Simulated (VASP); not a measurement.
Input of a VASP 6.6.1 run:

The input INCAR:

```
ALGO = Normal
EDIFF = 1E-6
ENCUT = 840
GGA = PE
GGA_COMPAT = False
ISIF = 2
ISMEAR = 0
LASPH = True
LCHARG = False
LREAL = False
LWAVE = False
NBANDS = 15
NELM = 120
PREC = Accurate
SIGMA = 0.01
```

File KPOINTS:

```
k-points
0
Gamma
  8 8 8
```

POSCAR

```
MgO
1.0
    0.0000000000      2.1053674364      2.1053674364
    2.1053674364      0.0000000000      2.1053674364
    2.1053674364      2.1053674364      0.0000000000
Mg O
1 1
Direct
    0.0000000000      0.0000000000      0.0000000000
    0.5000000000      0.5000000000      0.5000000000
```

Potentials or basis: VASP PAW PBE potentials, release 64 (Mg_sv, O).

Run with:

```console
$ cat potpaw_PBE.64/Mg_sv/POTCAR potpaw_PBE.64/O/POTCAR > POTCAR
$ mpirun -np 1 vasp_std > vasp.out
```

Problem. Predict the pressure.

Solution. 4.9 GPa.

Problem. Predict the band gap on the k mesh.

Solution. 4.75 eV.

Caveat: the cell stands under pressure.

The PBE single point behind this (2 atoms in its input) took 12 s (wall time) on one MPI rank of AMD EPYC 7R13 (Zen 3). The host was shared, so the time is rough.
